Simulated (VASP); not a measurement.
# Sn3Bi (Fm-3m) in VASP: vibrations by perturbation theory with LDA

Aim: the vibrations by perturbation theory of Sn3Bi with LDA.

All numbers are computed with VASP 6.6.1; they aren't measurements. Logs are shortened: lines on timing, memory, paths and dates and some standing lists are left out, and cuts for length are marked.

**1. The cell of the first run**

Symmetry: Fm-3m, No. 225, cubic system. The conventional cell has a = 7.698 Å, b = 7.698 Å, c = 7.698 Å, α = 90.00°, β = 90.00°, γ = 90.00°. Within 4.4 Å of Sn (site symmetry m-3m) lie 8 Sn at 3.33 Å and 6 Bi at 3.85 Å. Within 4.4 Å of Sn (site symmetry -43m) lie 10 Sn at 3.33 to 3.85 Å and 4 Bi at 3.33 Å. Bi (site symmetry m-3m) has 14 Sn at 3.33 to 3.85 Å within 4.4 Å.

**2. Vibrations by perturbation theory, LDA**

File INCAR:

```
SYSTEM = Sn3Bi
  PREC = Accurate
  ENCUT = 520
  EDIFF = 1E-8
  ISMEAR = -1
  SIGMA = 0.15
  LREAL = .False.
  LASPH = .True.
  NELM = 60
  ALGO = Normal
  ISIF = 2
  LWAVE = .False.
  LCHARG = .True.
  NBANDS = 36
  IBRION = 8
  NSW = 1
```

File KPOINTS:

```
regular mesh
0
Gamma
  6 6 6
  0 0 0
```

File POSCAR:

```
Sn3Bi
1.0
    0.0000000000      3.8490170000      3.8490170000
    3.8490170000      0.0000000000      3.8490170000
    3.8490170000      3.8490170000      0.0000000000
Sn Bi
3 1
Direct
    0.0000000000      0.0000000000      0.0000000000
    0.2500000000      0.2500000000      0.2500000000
    0.7500000000      0.7500000000      0.7500000000
    0.5000000000      0.5000000000      0.5000000000
```

Potentials or basis: VASP PAW LDA potentials, release 64 (Sn_d, Bi_d).

On the command line:

```console
cat potpaw_LDA.64/Sn_d/POTCAR potpaw_LDA.64/Bi_d/POTCAR > POTCAR
mpirun -np 1 vasp_std > vasp.out
```

OUTCAR:

```text
SYSTEM = Sn3Bi
   PREC = Accurate
   ENCUT = 520
   EDIFF = 1E-8
   ISMEAR = -1
   LREAL = .False.
   LASPH = .True.
   NELM = 60
   ISIF = 2
   IBRION = 8
   NSW = 1

 ion  position               nearest neighbor table
   1  0.000  0.000  0.000-   3 3.33   3 3.33   3 3.33   2 3.33   3 3.33   2 3.33   2 3.33   2 3.33

   2  0.250  0.250  0.250-   1 3.33   1 3.33   1 3.33   1 3.33   4 3.33   4 3.33   4 3.33   4 3.33

   3  0.750  0.750  0.750-   4 3.33   4 3.33   4 3.33   1 3.33   4 3.33   1 3.33   1 3.33   1 3.33

   4  0.500  0.500  0.500-   2 3.33   2 3.33   2 3.33   2 3.33   3 3.33   3 3.33   3 3.33   3 3.33

  LATTYP: Found a face centered cubic cell.
 ALAT       =     7.6980340000

  Lattice vectors:

 A1 = (   0.0000000000,   3.8490170000,   3.8490170000)
 A2 = (   3.8490170000,   0.0000000000,   3.8490170000)
 A3 = (   3.8490170000,   3.8490170000,   0.0000000000)

Analysis of symmetry for initial positions (statically):
=====================================================================
 Subroutine PRICEL returns:
 Original cell was already a primitive cell.

 Routine SETGRP: Setting up the symmetry group for a
 face centered cubic supercell.

 Subroutine GETGRP returns: Found 48 space group operations
 (whereof 48 operations were pure point group operations)
 out of a pool of 48 trial point group operations.

The static configuration has the point symmetry O_h .

Analysis of symmetry for dynamics (positions and initial velocities):
=====================================================================
 Subroutine PRICEL returns:
 Original cell was already a primitive cell.

 Routine SETGRP: Setting up the symmetry group for a
 face centered cubic supercell.

 Subroutine GETGRP returns: Found 48 space group operations
 (whereof 48 operations were pure point group operations)
 out of a pool of 48 trial point group operations.

The dynamic configuration has the point symmetry O_h .

 Subroutine INISYM returns: Found 48 space group operations
 (whereof 48 operations are pure point group operations),
 and found     1 'primitive' translations

----------------------------------------------------------------------------------------

                                     Primitive cell

  volume of cell :     114.0458

  direct lattice vectors                    reciprocal lattice vectors
     0.000000000  3.849017000  3.849017000    -0.129903297  0.129903297  0.129903297
     3.849017000  0.000000000  3.849017000     0.129903297 -0.129903297  0.129903297
     3.849017000  3.849017000  0.000000000     0.129903297  0.129903297 -0.129903297

  length of vectors
     5.443332043  5.443332043  5.443332043     0.224999111  0.224999111  0.224999111

  position of ions in fractional coordinates (direct lattice)
     0.000000000  0.000000000  0.000000000
     0.250000000  0.250000000  0.250000000
     0.750000000  0.750000000  0.750000000
     0.500000000  0.500000000  0.500000000

  ion indices of the primitive-cell ions
   primitive index   ion index
                 1           1
[... 104 lines left out ...]

 number of electron      56.9999977 magnetization

 Free energy of the ion-electron system (eV)
  ---------------------------------------------------
  ext. energy  EPLUGINS =         0.00000000
  ---------------------------------------------------
  free energy    TOTEN  =       -17.85663029 eV

  energy without entropy =      -17.74036329  energy(sigma->0) =      -17.79849679

 E-fermi :   7.7524     XC(G=0): -10.5269

 val. band max:        7.7342458672   @ k =   0.5000   0.0000   0.0000
 cond. band min:       7.8368576970   @ k =   0.1667   0.0000   0.0000
 fundamental gap:      0.1026118298
 Fermi energy:         7.7523703917

 k-point     1 :       0.0000    0.0000    0.0000
  band No.  band energies     occupation
      1     -15.2474      2.00000
      2     -15.2474      2.00000
      3     -15.2474      2.00000
      4     -15.2345      2.00000
      5     -15.2345      2.00000
      6     -13.7958      2.00000
[... 613 lines left out ...]
     35      11.8482      0.00000
     36      11.9891      0.00000

------------------------ aborting loop because EDIFF is reached ----------------------------------------

  FORCE on cell =-STRESS in cart. coord.  units (eV):
  Direction    XX          YY          ZZ          XY          YZ          ZX
  --------------------------------------------------------------------------------------
  -------------------------------------------------------------------------------------
  Total       -2.7096593     -2.7096593     -2.7096593      0.0000000     -0.0000000     -0.0000000
  in kB      -38.0667484    -38.0667484    -38.0667484      0.0000000     -0.0000000     -0.0000000
  external PRESSURE =     -38.0667484 kB  Pullay stress =       0.0000000 kB

 VOLUME and BASIS-vectors are now :
 -----------------------------------------------------------------------------
  energy-cutoff  :      520.00
  volume of cell :      114.05
      direct lattice vectors                 reciprocal lattice vectors
     0.000000000  3.849017000  3.849017000    -0.129903297  0.129903297  0.129903297
     3.849017000  0.000000000  3.849017000     0.129903297 -0.129903297  0.129903297
     3.849017000  3.849017000  0.000000000     0.129903297  0.129903297 -0.129903297

 POSITION                                       TOTAL-FORCE (eV/Angst)
 -----------------------------------------------------------------------------------
      0.00000      0.00000      0.00000         0.000000     -0.000000     -0.000000
      1.92451      1.92451      1.92451        -0.000000     -0.000000      0.000000
      5.77353      5.77353      5.77353         0.000000      0.000000      0.000000
      3.84902      3.84902      3.84902         0.000000     -0.000000     -0.000000
 -----------------------------------------------------------------------------------
    total drift:                               -0.000000      0.000000      0.000000

  FREE ENERGIE OF THE ION-ELECTRON SYSTEM (eV)
  ---------------------------------------------------
  free  energy   TOTEN  =       -17.8566302891 eV

  energy  without entropy=      -17.7403632914  energy(sigma->0) =      -17.79849679

[... ionic steps 2 to 12 ...]

--------------------------------------- Ionic step       13  -------------------------------------------

 Free energy of the ion-electron system (eV)
  ---------------------------------------------------
  ---------------------------------------------------
  free energy    TOTEN  =        -0.34460504 eV

  energy without entropy =       -0.34460504

------------------------ aborting loop because EDIFF is reached ----------------------------------------

 INTERNAL STRAIN TENSOR  FOR ION    4  DIRECTION 1   (eV/Angst):
 -----------------------------------------------------------------------------
     0.00525  0.00000  0.00000
     0.00000 -0.00182 -0.00000
     0.00000 -0.00000 -0.00182

 INTERNAL STRAIN TENSOR FOR ION    4 for displacements in x,y,z  (eV/Angst):
          X           Y           Z          XY          YZ          ZX
  --------------------------------------------------------------------------------
  x     0.00000     0.00000     0.00000     0.00000     0.00000     0.00000
  y     0.00000     0.00000     0.00000     0.00000     0.00000     0.00000
  z     0.00000     0.00000     0.00000     0.00000     0.00000     0.00000

 SECOND DERIVATIVES (NOT SYMMETRIZED)
 ------------------------------------
               1X          1Y          1Z          2X          2Y          2Z          3X          3Y          3Z          4X          4Y          4Z
  1X    -1.866141    0.000000    0.000000    0.233128    0.000000    0.000000    0.233128    0.000000    0.000000    1.399885    0.000000    0.000000
  1Y     0.000000   -1.866141    0.000000    0.000000    0.233128    0.000000    0.000000    0.233128    0.000000    0.000000    1.399885    0.000000
  1Z     0.000000    0.000000   -1.866141    0.000000    0.000000    0.233128    0.000000    0.000000    0.233128    0.000000    0.000000    1.399885
  2X     0.238110   -0.000000   -0.000000   -2.136873    0.000000    0.000000    1.181077    0.000000    0.000000    0.717687    0.000000    0.000000
  2Y    -0.000000    0.238110    0.000000    0.000000   -2.136873    0.000000    0.000000    1.181077    0.000000    0.000000    0.717687    0.000000
  2Z    -0.000000    0.000000    0.238110    0.000000    0.000000   -2.136873    0.000000    0.000000    1.181077    0.000000    0.000000    0.717687
  3X     0.238110   -0.000000   -0.000000    1.181077    0.000000    0.000000   -2.136873    0.000000    0.000000    0.717687    0.000000    0.000000
  3Y    -0.000000    0.238110    0.000000    0.000000    1.181077    0.000000    0.000000   -2.136873    0.000000    0.000000    0.717687    0.000000
  3Z    -0.000000    0.000000    0.238110    0.000000    0.000000    1.181077    0.000000    0.000000   -2.136873    0.000000    0.000000    0.717687
  4X     1.404213    0.000000    0.000000    0.728251    0.000000    0.000000    0.728251    0.000000    0.000000   -2.860714    0.000000    0.000000
  4Y     0.000000    1.404213    0.000000    0.000000    0.728251    0.000000    0.000000    0.728251    0.000000    0.000000   -2.860714    0.000000
  4Z     0.000000    0.000000    1.404213    0.000000    0.000000    0.728251    0.000000    0.000000    0.728251    0.000000    0.000000   -2.860714

 Eigenvectors and eigenvalues of the dynamical matrix
 ----------------------------------------------------

   1 f  =    2.613617 THz    16.421842 2PiTHz   87.180891 cm-1    10.809048 meV
             X         Y         Z           dx          dy          dz
      0.000000  0.000000  0.000000     0.000000   -0.000000   -0.000000
      1.924508  1.924508  1.924508    -0.105627    0.644946   -0.269978
      5.773525  5.773525  5.773525     0.105627   -0.644946    0.269978
      3.849017  3.849017  3.849017    -0.000000    0.000000   -0.000000
[... 71 lines left out ...]
  12 f/i=    0.004986 THz     0.031329 2PiTHz    0.166319 cm-1     0.020621 meV
             X         Y         Z           dx          dy          dz
      0.000000  0.000000  0.000000     0.117681   -0.368637    0.247405
      1.924508  1.924508  1.924508     0.117593   -0.368360    0.247219
      5.773525  5.773525  5.773525     0.117593   -0.368360    0.247219
      3.849017  3.849017  3.849017     0.155386   -0.486745    0.326671

--------------------------------------------------------------------------------------------------------

 ELASTIC MODULI CONTR FROM IONIC RELAXATION (kBar)
 Direction    XX          YY          ZZ          XY          YZ          ZX
 --------------------------------------------------------------------------------
 XX          -0.0000      0.0000      0.0000     -0.0000      0.0000      0.0000
 YY           0.0000     -0.0000     -0.0000     -0.0000     -0.0000      0.0000
 ZZ           0.0000     -0.0000     -0.0000      0.0000     -0.0000      0.0000
 XY          -0.0000     -0.0000      0.0000     -8.6842     -0.0000      0.0000
 YZ           0.0000     -0.0000     -0.0000     -0.0000     -8.6842     -0.0000
 ZX           0.0000      0.0000      0.0000      0.0000     -0.0000     -8.6842
 --------------------------------------------------------------------------------
```

Run time: 6.9 min. Hardware: 1 thread of Intel Xeon 6975P-C (Granite Rapids), shared host; peak memory 0.52 GiB.

What came out:

| Quantity | Value |
| --- | --- |
| Highest phonon frequency at Γ | 87 cm⁻¹ |

Phonon frequencies in cm⁻¹ (negative: imaginary):
```tsv
q point	frequencies
(0.000, 0.000, 0.000)	0 0 0 60 60 60 81 81 81 87 87 87
```

Caveat: the cell stands under pressure or tension, which shifts response properties; spin-orbit coupling is left out, which moves the levels of the heavy elements.
